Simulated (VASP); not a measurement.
# GaAs in VASP: notebook, part 2 of 2

VASP 6.6.1. Earlier steps stand in the parts before.

### 3 Single point, PBE+D3(BJ)

This run uses another cell than the first one.

The input, INCAR:

```
ALGO = Normal
DIPOL = 0.5 0.5 0.500
EDIFF = 1E-6
ENCUT = 400
GGA = PE
GGA_COMPAT = F
IDIPOL = 3
ISIF = 2
ISMEAR = 0
IVDW = 12
LASPH = T
LCHARG = T
LDIPOL = T
LELF = T
LREAL = F
LVACPOTAV = T
LVHAR = T
LWAVE = F
NBANDS = 16
NELM = 120
NELMDL = -8
PREC = Accurate
SIGMA = 0.02
```

The input, KPOINTS:

```
k-points
0
Gamma
  9 9 1
```

The input, POSCAR:

```
GaAs
1.0
    3.8370000000      0.0000000000      0.0000000000
   -1.9185000000      3.3229394743      0.0000000000
    0.0000000000      0.0000000000     28.0000000000
Ga As
1 1
Direct
    0.3333333333      0.6666666667      0.5000000000
    0.6666666667      0.3333333333      0.5000000000
```

Potentials or basis: VASP PAW PBE potentials, release 64 (Ga_d, As).

Command:

```sh
$ cat potpaw_PBE.64/Ga_d/POTCAR potpaw_PBE.64/As/POTCAR > POTCAR
$ mpirun -np 1 vasp_std > vasp.out
```

OUTCAR:

```text
EDIFF = 1E-6
   ENCUT = 400
   GGA = PE
   ISIF = 2
   ISMEAR = 0
   IVDW = 12
   LASPH = T
   LREAL = F
   NELM = 120
   NELMDL = -8
   PREC = Accurate
 IVDW          = 12

 ion  position               nearest neighbor table
   1  0.333  0.667  0.500-   2 2.22   2 2.22   2 2.22
   2  0.667  0.333  0.500-   1 2.22   1 2.22   1 2.22

  LATTYP: Found a hexagonal cell.
 ALAT       =     3.8370000000
 C/A-ratio  =     7.2973677352

  Lattice vectors:

 A1 = (   3.8370000000,   0.0000000000,   0.0000000000)
 A2 = (  -1.9185000000,   3.3229394743,   0.0000000000)
 A3 = (   0.0000000000,   0.0000000000,  28.0000000000)

Analysis of symmetry for initial positions (statically):
=====================================================================
 Subroutine PRICEL returns:
 Original cell was already a primitive cell.

 Routine SETGRP: Setting up the symmetry group for a
 hexagonal supercell.

 Subroutine GETGRP returns: Found 12 space group operations
 (whereof 12 operations were pure point group operations)
 out of a pool of 24 trial point group operations.

The static configuration has the point symmetry D_3h.

Analysis of symmetry for dynamics (positions and initial velocities):
=====================================================================
 Subroutine PRICEL returns:
 Original cell was already a primitive cell.

 Routine SETGRP: Setting up the symmetry group for a
 hexagonal supercell.

 Subroutine GETGRP returns: Found 12 space group operations
 (whereof 12 operations were pure point group operations)
 out of a pool of 24 trial point group operations.

The dynamic configuration has the point symmetry D_3h.

 Subroutine INISYM returns: Found 12 space group operations
 (whereof 12 operations are pure point group operations),
 and found     1 'primitive' translations

[... 102 lines left out ...]
  volume/ion in A,a.u.               =     178.50      1204.59
  Fermi-wavevector in a.u.,A,eV,Ry     =   0.604795  1.142897  4.976699  0.365777
  Thomas-Fermi vector in A             =   1.658281
   LORBIT       =      0    0 simple, 1 ext, 2 COOP (PROOUT), +10 PAW based schemes
   GGA     = PE    functional components
   LHFCALC =     F    Hartree Fock is set to
   AEXX    =    0.0000 exact exchange contribution
   IVDW    =    12    specifies the selected vdW correction
   LEPSILON=     F    determine dielectric tensor
   LRPA    =     F    only Hartree local field effects (RPA)
 non-spin polarized calculation
 Gauss-broadening in eV      SIGMA  =   0.02
  energy-cutoff  :      400.00
  volume of cell :      357.00
 maximum number of plane-waves:      6523
 NGX is ok and might be reduce to    28
   NGX = 13   NGY = 13   NGZ = 91

 number of electron      18.0000006 magnetization

 dipolmoment           0.000000      0.000000      0.000000 electrons x Angstroem

 Free energy of the ion-electron system (eV)
  ---------------------------------------------------
  ext. energy  EPLUGINS =         0.00000000
  ---------------------------------------------------
  free energy    TOTEN  =        -6.96899991 eV

  energy without entropy =       -6.96899991  energy(sigma->0) =       -6.96899991

 E-fermi :  -3.9125     XC(G=0):  -1.6102

 val. band max:       -4.0225935158   @ k =   0.3333   0.3333   0.0000
 cond. band min:      -2.4385243406   @ k =   0.0000   0.0000   0.0000
 fundamental gap:      1.5840691752
 Fermi energy:        -3.9124828582

 k-point     1 :       0.0000    0.0000    0.0000
  band No.  band energies     occupation
      1     -19.1648      2.00000
      2     -19.0157      2.00000
      3     -19.0157      2.00000
      4     -18.8647      2.00000
      5     -18.8647      2.00000
      6     -16.1944      2.00000
[... 205 lines left out ...]
      3     -18.9286      2.00000
      4     -18.8891      2.00000
      5     -18.8754      2.00000
      6     -14.0800      2.00000
[... 8 lines left out ...]
     15       4.3683      0.00000
     16       4.6576      0.00000

------------------------ aborting loop because EDIFF is reached ----------------------------------------

 Edisp (eV)   -0.29772

 E8    (eV) :    -0.1420

  FORCE on cell =-STRESS in cart. coord.  units (eV):
  Direction    XX          YY          ZZ          XY          YZ          ZX
  --------------------------------------------------------------------------------------
  -------------------------------------------------------------------------------------
  Total       5.89035     5.89035    -0.05941     0.00000     0.00000     0.00000
  in kB      26.43502    26.43502    -0.26663     0.00000     0.00000     0.00000
  external pressure =       17.53 kB  Pullay stress =        0.00 kB

 VOLUME and BASIS-vectors are now :
 -----------------------------------------------------------------------------
  energy-cutoff  :      400.00
  volume of cell :      357.00
      direct lattice vectors                 reciprocal lattice vectors
     3.837000000  0.000000000  0.000000000     0.260620276  0.150469187  0.000000000
    -1.918500000  3.322939474  0.000000000     0.000000000  0.300938373  0.000000000
     0.000000000  0.000000000 28.000000000     0.000000000  0.000000000  0.035714286

 POSITION                                       TOTAL-FORCE (eV/Angst)
 -----------------------------------------------------------------------------------
     -0.00000      2.21529     14.00000         0.000000      0.000000      0.000000
      1.91850      1.10765     14.00000        -0.000000      0.000000      0.000000
 -----------------------------------------------------------------------------------
    total drift:                                0.000005     -0.000003     -0.000000

  FREE ENERGIE OF THE ION-ELECTRON SYSTEM (eV)
  ---------------------------------------------------
  free  energy   TOTEN  =        -7.2667224370 eV

  energy  without entropy=       -7.2667224370  energy(sigma->0) =       -7.26672244

 vacuum level on the upper side and lower side of the slab         1.092         1.092
```

OSZICAR:

```text
N       E                     dE             d eps       ncg     rms          rms(c)
DAV:   1     0.742518817353E+02    0.74252E+02   -0.65520E+03   464   0.672E+02
DAV:   2    -0.664227189386E+00   -0.74916E+02   -0.71186E+02   496   0.157E+02
DAV:   3    -0.711364612278E+01   -0.64494E+01   -0.64228E+01   504   0.499E+01
[... 17 lines left out ...]
DAV:  21    -0.696897832645E+01   -0.22403E-04   -0.11576E-06   384   0.367E-03    0.145E-03
DAV:  22    -0.696899554745E+01   -0.17221E-04   -0.92986E-07   392   0.366E-03    0.412E-04
DAV:  23    -0.696899716212E+01   -0.16147E-05   -0.12468E-08   368   0.841E-04    0.374E-04
DAV:  24    -0.696899961082E+01   -0.24487E-05   -0.39366E-08   336   0.959E-04    0.112E-04
DAV:  25    -0.696899990641E+01   -0.29558E-06   -0.27523E-09   368   0.511E-04
   1 F= -.72667224E+01 E0= -.72667224E+01  d E =-.191050E-16
```

Wall time 4.4 min (1 thread of Intel Xeon 8481C, shared host); peak memory 0.39 GiB.

What came out:

```yaml
Free_energy: -7.2667 eV
Band_gap_on_the_k_mesh: 1.58 eV (least direct gap 2.18 eV)
Dispersion_energy_per_atom: -0.149 eV
```

Levels at points of the mesh, in eV from the valence-band top:
| k point | band 5 | band 6 | band 7 | band 8 | band 9 | band 10 | band 11 | band 12 | band 13 | band 14 |
| --- | --- | --- | --- | --- | --- | --- | --- | --- | --- | --- |
| (0.00, 0.00, 0.00) | -14.84 | -12.17 | -2.60 | -0.60 | -0.60 | 1.58 | 4.00 | 4.84 | 4.99 | 4.99 |

The gap in the log of VASP goes by the Fermi energy; the results here count the filled bands.